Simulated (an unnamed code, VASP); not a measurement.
## BaTiO3: VASP beside the unnamed code

Contents of POSCAR:

```
BaTiO3
1.0
    4.1538603812      0.0000000000      0.0000000000
    0.0000000000      4.1538603812      0.0000000000
    0.0000000000      0.0000000000      4.1538603812
Ba Ti O
1 1 3
Direct
    0.0000000000      0.0000000000      0.0000000000
    0.5000000000      0.5000000000      0.5000000000
    0.5000000000      0.5000000000      0.0000000000
    0.5000000000      0.0000000000      0.5000000000
    0.0000000000      0.5000000000      0.5000000000
```

The input INCAR.step1:

```
PREC = Accurate
ENCUT = 520
ISMEAR = 0
SIGMA = 0.01
LREAL = False
LASPH = True
NELM = 150
MAGMOM = 0 0 0 0 0 0 0 0 0 0 0 0 0 0 0
LSORBIT = True
GGA_COMPAT = False
LMAXMIX = 4
NBANDS = 55
GGA = PE
ALGO = Normal
EDIFF = 1E-4
LWAVE = True
LCHARG = False
```

File INCAR.step2:

```
PREC = Accurate
ENCUT = 520
EDIFF = 1E-6
ISMEAR = 0
SIGMA = 0.01
LREAL = False
LASPH = True
NELM = 150
ALGO = Normal
ISIF = 2
LWAVE = False
LCHARG = False
MAGMOM = 0 0 0 0 0 0 0 0 0 0 0 0 0 0 0
LORBIT = 11
LSORBIT = True
GGA_COMPAT = False
LORBMOM = True
LMAXMIX = 4
METAGGA = R2SCAN
LMIXTAU = True
NBANDS = 55
ISTART = 1
```

KPOINTS

```
regular mesh
0
Gamma
  6 6 6
```

Input for the unnamed code:

```yaml
crystal:
  lattice:
    - [4.1538603812, 0.0, 0.0]
    - [0.0, 4.1538603812, 0.0]
    - [0.0, 0.0, 4.1538603812]
  atoms:
    - { symbol: Ba, position: [0.0, 0.0, 0.0] }
    - { symbol: Ti, position: [0.5, 0.5, 0.5] }
    - { symbol: O, position: [0.5, 0.5, 0.0] }
    - { symbol: O, position: [0.5, 0.0, 0.5] }
    - { symbol: O, position: [0.0, 0.5, 0.5] }
kpoints:
  mp_grid: { grid: [6, 6, 6] }
  band_path:
    path: [[0.0, 0.0, 0.0], [0.0, 0.5, 0.0], [0.5, 0.5, 0.0], [0.5, 0.5, 0.5]]
    npoints: 1
hamiltonian:
  xc: r2scan
scf:
  occupations: { method: fixed }
  n_extra_bands: 10
magnetization:
  noncollinear: true
  spin_orbit: true
output:
  forces: true
  stress: true
  eigenvalues: true
```

Change from the starting cell: hydrostatic strain +4.0%.

Alike in both runs: task single point; functional r2SCAN; k mesh 6 × 6 × 6; non-collinear spin, spin-orbit coupling.

|  | VASP | unnamed code |
| --- | --- | --- |
| version | VASP 6.6.1 | unnamed code |
| potentials or method | VASP PAW PBE potentials, release 64 (Ba_sv, Ti_sv, O) | plane waves, PAW |
| plane-wave cutoff (eV) | 520 | 500 |
| occupations | gaussian, width 0.01 eV | fixed |
| valence electrons in the cell | 40 | 40 |

VASP gave:

* pressure (GPa): -15.1

Question: Which values does the unnamed code return?

Answer: Pressure (GPa): -16.3.

VASP's potentials were made for PBE, not for r2SCAN.

Run times:

|  | VASP | unnamed code |
| --- | --- | --- |
| wall time | not given | 27 s |
| run on | 1 core | 2 threads |
| processor | AMD EPYC 9R45 (Zen 5) | AMD EPYC 7R13 (Zen 3) |
| GPUs | none | 1 NVIDIA H100 GPU |
| launch command | `mpirun -np 1 vasp_ncl > vasp.out` | not recorded |

Each run was timed once on a shared host, so it is rough. A run may also have computed things that aren't shown. The unnamed code was a development build. These times show the scale of the cost.
